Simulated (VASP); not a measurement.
# ZrH2 (P1) in VASP: further runs

The runs below take ZrH2 through single point, with PBEsol.

Everything below comes from runs of VASP 6.6.1. Logs are shortened: lines on timing, memory, paths and dates and some standing lists are left out, and cuts for length are marked.

## (1) The cell of the first run

The typed cell holds 3 atoms: a = 3.398 Å, b = 3.336 Å, c = 3.369 Å, α = 60.13°, β = 60.53°, γ = 59.06°.

## (2) Single point, PBEsol

File INCAR:

```
SYSTEM = ZrH2
PREC = Accurate
ENCUT = 520
EDIFF = 1E-6
ISMEAR = 1
SIGMA = 0.1
LREAL = .False.
LASPH = .True.
NELM = 80
ALGO = Normal
ISIF = 2
LWAVE = .False.
LCHARG = .False.
GGA = PS
NBANDS = 14
```

File KPOINTS:

```
Automatic mesh
0
Gamma
  7 7 7
  0 0 0
```

File POSCAR:

```
ZrH2
1.0
   -0.0090848080      2.3823361529      2.4235572212
    2.3340469043      0.0315771952      2.3828952180
    2.3782330143      2.3858602597     -0.0126089148
Zr H
1 2
Direct
    0.0111300000      0.9968200000      0.9853300000
    0.7571800000      0.7451600000      0.7542700000
    0.2512000000      0.2591500000      0.2347700000
```

Potentials or basis: VASP PAW PBE potentials, release 64 (Zr_sv, H).

On the command line:

```console
> cat potpaw_PBE.64/Zr_sv/POTCAR potpaw_PBE.64/H/POTCAR > POTCAR
> mpirun -np 1 vasp_std > vasp.out
```

OUTCAR:

```text
SYSTEM = ZrH2
   PREC = Accurate
   ENCUT = 520
   EDIFF = 1E-6
   ISMEAR = 1
   LREAL = .False.
   LASPH = .True.
   NELM = 80
   ISIF = 2
   GGA = PS

 ion  position               nearest neighbor table
   1  0.011  0.997  0.985-   3 1.99   2 2.02   2 2.03   2 2.06   3 2.07   3 2.08   3 2.10   2 2.13

   2  0.757  0.745  0.754-   1 2.02   1 2.03   1 2.06   1 2.13
   3  0.251  0.259  0.235-   1 1.99   1 2.07   1 2.08   1 2.10

  LATTYP: Found a triclinic cell.
 ALAT       =     3.3984169379
 B/A-ratio  =     0.9767298805
 C/A-ratio  =     0.9912705345
 COS(alpha) =     0.0031797923
 COS(beta)  =     0.4919244246
 COS(gamma) =     0.5070820421

  Lattice vectors:

 A1 = (   0.0090848080,  -2.3823361529,  -2.4235572212)
 A2 = (   2.3431317123,  -2.3507589577,  -0.0406620032)
 A3 = (  -2.3782330143,  -2.3858602597,   0.0126089148)

Analysis of symmetry for initial positions (statically):
=====================================================================
 Subroutine PRICEL returns:
 Original cell was already a primitive cell.

 Routine SETGRP: Setting up the symmetry group for a
 triclinic supercell.

 Subroutine GETGRP returns: Found  1 space group operations
 (whereof  1 operations were pure point group operations)
 out of a pool of  2 trial point group operations.

The static configuration has the point symmetry C_1 .

Analysis of symmetry for dynamics (positions and initial velocities):
=====================================================================
 Subroutine PRICEL returns:
 Original cell was already a primitive cell.

 Routine SETGRP: Setting up the symmetry group for a
 triclinic supercell.

 Subroutine GETGRP returns: Found  1 space group operations
 (whereof  1 operations were pure point group operations)
 out of a pool of  2 trial point group operations.

The dynamic configuration has the point symmetry C_1 .

 Subroutine INISYM returns: Found  1 space group operations
 (whereof  1 operations are pure point group operations),
 and found     1 'primitive' translations

----------------------------------------------------------------------------------------

                                     Primitive cell

  volume of cell :      26.9367

  direct lattice vectors                    reciprocal lattice vectors
    -0.009084808  2.382336153  2.423557221    -0.211074309  0.211477354  0.203944962
     2.334046904  0.031577195  2.382895218     0.215776228 -0.213970579  0.211140108
     2.378233014  2.385860260 -0.012608915     0.207906706  0.210802977 -0.206438188

  length of vectors
     3.398416938  3.335710073  3.368750575     0.361757629  0.370030992  0.360942958

  position of ions in fractional coordinates (direct lattice)
     0.011130000  0.996820000  0.985330000
     0.757180000  0.745160000  0.754270000
     0.251200000  0.259150000  0.234770000

  ion indices of the primitive-cell ions
   primitive index   ion index
                 1           1
                 2           2
                 3           3

----------------------------------------------------------------------------------------

 KPOINTS: Automatic mesh

Automatic generation of k-mesh.
 Grid dimensions read from file:
 generate k-points for:    7    7    7

 Generating k-lattice:

  Cartesian coordinates                     Fractional coordinates (reciprocal lattice)
    -0.030153473  0.030211051  0.029134995     0.142857143  0.000000000 -0.000000000
     0.030825175 -0.030567226  0.030162873     0.000000000  0.142857143  0.000000000
     0.029700958  0.030114711 -0.029491170    -0.000000000  0.000000000  0.142857143

  Length of vectors
     0.051679661  0.052861570  0.051563280

  Shift w.r.t. Gamma in fractional coordinates (k-lattice)
     0.000000000  0.000000000  0.000000000

 Subroutine IBZKPT returns following result:
 ===========================================

 Found    172 irreducible k-points:

 Following reciprocal coordinates:
            Coordinates               Weight
  0.000000  0.000000  0.000000      1.000000
  0.142857  0.000000 -0.000000      2.000000
  0.285714  0.000000 -0.000000      2.000000
  0.428571  0.000000 -0.000000      2.000000
  0.000000  0.142857  0.000000      2.000000
  0.142857  0.142857 -0.000000      2.000000
[... 16 lines left out ...]
 -0.428571  0.428571 -0.000000      2.000000
 -0.285714  0.428571  0.000000      2.000000
 [... further k-points ...]
   k-points           NKPTS =    172   k-points in BZ     NKDIM =    172   number of bands    NBANDS=     14
   number of dos      NEDOS =    301   number of ions     NIONS =      3
   total plane-waves  NPLWV =  21952
   dimension x,y,z NGX =    28 NGY =   28 NGZ =   28
   dimension x,y,z NGXF=    56 NGYF=   56 NGZF=   56
   ions per type =               1   2
   NGX,Y,Z   is equivalent  to a cutoff of  13.70, 13.95, 13.82 a.u.
   NGXF,Y,Z  is equivalent  to a cutoff of  27.39, 27.91, 27.64 a.u.
 SYSTEM =  ZrH2
   PREC   = accura    normal or accurate (medium, high low for compatibility)
   ISTART =      0    job   : 0-new  1-cont  2-samecut
   ICHARG =      2    charge: 1-file 2-atom 10-const
   ISPIN  =      1    spin polarized calculation?
   LNONCOLLINEAR =      F non collinear calculations
   LSORBIT =      F    spin-orbit coupling
   LASPH  =      T    aspherical Exc in radial PAW
   ENCUT  =  520.0 eV  38.22 Ry    6.18 a.u.   6.32  6.20  6.26*2*pi/ulx,y,z
   NELM   =     80;   NELMIN=  2; NELMDL= -5     # of ELM steps
   EDIFF  = 0.1E-05   stopping-criterion for ELM
   LREAL  =      F    real-space projection
   EDIFFG = 0.1E-04   stopping-criterion for IOM
   NSW    =      0    number of steps for IOM
   IBRION =     -1    ionic relax: 0-MD 1-quasi-New 2-CG
   NFREE  =      0    steps in history (QN), initial steepest desc. (CG)
   ISIF   =      2    stress and relaxation
   ISYM   =      2    0-nonsym 1-usesym 2-fastsym
   POTIM  = 0.5000    time-step for ionic-motion
   TEBEG  =    0.0;   TEEND  =   0.0 temperature during run
   PSTRESS=    0.0 pullay stress
   NELECT =      14.0000    total number of electrons
   NUPDOWN=      -1.0000    fix difference up-down
   EMIN   =  10.00;   EMAX   =-10.00  energy-range for DOS
   EFERMI =   0.00;   METHOD = LEGACY
   ISMEAR =     1;   SIGMA  =   0.10  broadening in eV -4-tet -1-fermi 0-gaus
   EFERMI_NEDOS =   21; number of points for ismear=-14 and -15
   IALGO  =     38    algorithm
   IMIX   =      4    mixing-type and parameters
     AMIX     =   0.40;   BMIX     =  1.00
     AMIX_MAG =   1.60;   BMIX_MAG =  1.00
  volume/ion in A,a.u.               =       8.98        60.59
  Fermi-wavevector in a.u.,A,eV,Ry     =   1.316242  2.487337 23.572009  1.732494
  Thomas-Fermi vector in A             =   2.446368
   LORBIT       =      0    0 simple, 1 ext, 2 COOP (PROOUT), +10 PAW based schemes
   GGA     = PS    functional components
   LHFCALC =     F    Hartree Fock is set to
   AEXX    =    0.0000 exact exchange contribution
   IVDW    =     0    specifies the selected vdW correction
   LEPSILON=     F    determine dielectric tensor
   LRPA    =     F    only Hartree local field effects (RPA)
 non-spin polarized calculation
 Methfessel and Paxton  Order N= 1 SIGMA  =   0.10
  energy-cutoff  :      520.00
  volume of cell :       26.94
 maximum number of plane-waves:       738
 NGX is ok and might be reduce to    28
   NGX = 13   NGY = 13   NGZ = 13

 number of electron      14.0000000 magnetization

 Free energy of the ion-electron system (eV)
  ---------------------------------------------------
  ext. energy  EPLUGINS =         0.00000000
  ---------------------------------------------------
  free energy    TOTEN  =       -17.56254515 eV

  energy without entropy =      -17.56241261  energy(sigma->0) =      -17.56250097

 E-fermi :   8.6414     XC(G=0): -11.4368

 val. band max:        8.6411281420   @ k =  -0.0000   0.1429   0.1429
 cond. band min:       8.6476219119   @ k =   0.0000  -0.1429   0.1429
 fundamental gap:      0.0064937698
 Fermi energy:         8.6414294385

 k-point     1 :       0.0000    0.0000    0.0000
  band No.  band energies     occupation
      1     -40.4304      2.00000
      2     -18.2107      2.00000
      3     -18.1924      2.00000
      4     -18.1636      2.00000
      5      -1.0920      2.00000
      6       7.3118      2.00000
      7       8.1658      2.00000
      8       8.2875      2.00001
      9       8.5112      2.06924
     10      10.8821      0.00000
     11      11.1350      0.00000
     12      19.7730      0.00000
     13      20.6673      0.00000
     14      21.0714      0.00000

 k-point     2 :       0.1429    0.0000   -0.0000
  band No.  band energies     occupation
      1     -40.4141      2.00000
      2     -18.3455      2.00000
      3     -18.2080      2.00000
      4     -18.1920      2.00000
      5      -0.5972      2.00000
      6       5.3967      2.00000
      7       8.4574      2.02590
      8       8.6411      1.00587
      9      10.6508      0.00000
     10      10.8990      0.00000
     11      10.9374      0.00000
     12      17.6012      0.00000
     13      22.0006      0.00000
     14      22.2295      0.00000

 k-point     3 :       0.2857    0.0000   -0.0000
  band No.  band energies     occupation
      1     -40.3772      2.00000
      2     -18.6586      2.00000
      3     -18.2408      2.00000
      4     -18.2336      2.00000
      5       0.4812      2.00000
      6       4.0902      2.00000
      7       8.6081      1.53056
      8       8.7882     -0.05815
      9      11.0915      0.00000
     10      11.1349      0.00000
     11      13.1918      0.00000
     12      16.6104      0.00000
     13      19.9747      0.00000
     14      23.3660      0.00000
[... 324 lines left out ...]
 k-point    23 :      -0.4286    0.4286   -0.0000
  band No.  band energies     occupation
      1     -40.3132      2.00000
      2     -18.8883      2.00000
      3     -18.4756      2.00000
      4     -18.4124      2.00000
      5       2.2440      2.00000
      6       3.7992      2.00000
      7       5.4853      2.00000
      8      11.7001      0.00000
      9      12.4429      0.00000
     10      13.1929      0.00000
     11      14.3833      0.00000
     12      16.7335      0.00000
     13      17.3878      0.00000
     14      19.1680      0.00000

 k-point    24 :      -0.2857    0.4286    0.0000
  band No.  band energies     occupation
      1     -40.3158      2.00000
      2     -18.8203      2.00000
      3     -18.5637      2.00000
      4     -18.3618      2.00000
      5       2.3027      2.00000
      6       3.4567      2.00000
      7       6.4885      2.00000
      8      10.0953     -0.00000
      9      12.1806      0.00000
     10      13.0001      0.00000
     11      14.5494      0.00000
     12      17.2328      0.00000
     13      17.7760      0.00000
     14      19.0423      0.00000

 [... further k-points ...]
[... 5 lines left out ...]
  --------------------------------------------------------------------------------------
  -------------------------------------------------------------------------------------
  Total        0.0622002      0.0767488      0.2248287     -0.1059170     -0.0383198      0.3449899
  in kB        3.6996217      4.5649652     13.3726447     -6.2998665     -2.2792330     20.5197444
  external PRESSURE =       7.2124106 kB  Pullay stress =       0.0000000 kB

 VOLUME and BASIS-vectors are now :
 -----------------------------------------------------------------------------
  energy-cutoff  :      520.00
  volume of cell :       26.94
      direct lattice vectors                 reciprocal lattice vectors
    -0.009084808  2.382336153  2.423557221    -0.211074309  0.211477354  0.203944962
     2.334046904  0.031577195  2.382895218     0.215776228 -0.213970579  0.211140108
     2.378233014  2.385860260 -0.012608915     0.207906706  0.210802977 -0.206438188

 POSITION                                       TOTAL-FORCE (eV/Angst)
 -----------------------------------------------------------------------------------
      4.66987      2.40885      2.38987         0.302902      0.014806      0.030945
      3.52619      3.62697      3.60120        -0.109202     -0.275953      0.109921
      1.16092      1.16675      1.22336        -0.193700      0.261147     -0.140866
 -----------------------------------------------------------------------------------
    total drift:                               -0.000035      0.000007     -0.000010

  FREE ENERGIE OF THE ION-ELECTRON SYSTEM (eV)
  ---------------------------------------------------
  free  energy   TOTEN  =       -17.5625451530 eV

  energy  without entropy=      -17.5624126052  energy(sigma->0) =      -17.56250097
```

It took 37 s on 1 thread of Intel Xeon Platinum 8488C (Sapphire Rapids), shared host; peak memory 0.2 GiB.

What came out:

```
Free energy            : -17.5625 eV
Pressure               : 0.7 GPa
Largest force          : 0.354 eV/Å
Band gap on the k mesh : zero (bands 7 and 8 overlap by 0.45 eV)
```

Forces on the atoms (eV/Å):
```
Zr   0.303  0.015  0.031
H   -0.109 -0.276  0.110
H   -0.194  0.261 -0.141
```

Levels at points of the mesh, in eV from the Fermi level:
```tsv
k point	band 3	band 4	band 5	band 6	band 7	band 8	band 9	band 10	band 11	band 12
(0.00, 0.00, 0.00)	-26.83	-26.81	-9.73	-1.33	-0.48	-0.35	-0.13	2.24	2.49	11.13
```

Caveat: the PAW data sets were made with another functional, which shifts forces and pressure a little.

## (3) Single point, PBEsol

This run uses another cell than the first one, of 9.07 Å³/atom.

Edit INCAR of step 2 so:

```diff
@@ -8,3 +8,3 @@
 LASPH = .True.
-NELM = 80
+NELM = 100
 ALGO = Normal
```

File KPOINTS:

```
regular mesh
0
Gamma
  7 7 7
  0 0 0
```

File POSCAR:

```
ZrH2
1.0
   -0.0091151415      2.3902905897      2.4316492920
    2.3418401070      0.0316826290      2.3908515215
    2.3861737511      2.3938264632     -0.0126510150
Zr H
1 2
Direct
    0.0111300000      0.9968200000      0.9853300000
    0.7571800000      0.7451600000      0.7542700000
    0.2512000000      0.2591500000      0.2347700000
```

Potentials or basis: VASP PAW PBE potentials, release 64 (Zr_sv, H).

On the command line:

```console
> cat potpaw_PBE.64/Zr_sv/POTCAR potpaw_PBE.64/H/POTCAR > POTCAR
> mpirun -np 1 vasp_std > vasp.out
```

Wall time 38 s (1 thread of Intel Xeon Platinum 8488C (Sapphire Rapids), shared host); peak memory 0.2 GiB.

It converged, with:

| Quantity | Value |
| --- | --- |
| Free energy | -17.5629 eV |
| Pressure | -0.7 GPa |
| Largest force | 0.345 eV/Å |
| Band gap on the k mesh | zero (bands 7 and 8 overlap by 0.44 eV) |

Forces in eV/Å, atoms in the order of the input:
```
Zr   0.296  0.014  0.031
H   -0.107 -0.269  0.106
H   -0.188  0.254 -0.137
```

Stress tensor (GPa, compression positive):
```
-1.04 -0.58  1.93
-0.58 -0.96 -0.21
 1.93 -0.21 -0.10
```

Levels at points of the mesh, in eV from the Fermi level:
| k point | band 4 | band 5 | band 6 | band 7 | band 8 | band 9 | band 10 | band 11 |
| --- | --- | --- | --- | --- | --- | --- | --- | --- |
| (0.00, 0.00, 0.00) | -26.84 | -9.69 | -1.32 | -0.47 | -0.35 | -0.13 | 2.21 | 2.46 |

Caveat: the PAW data sets were made with another functional, which shifts forces and pressure a little.
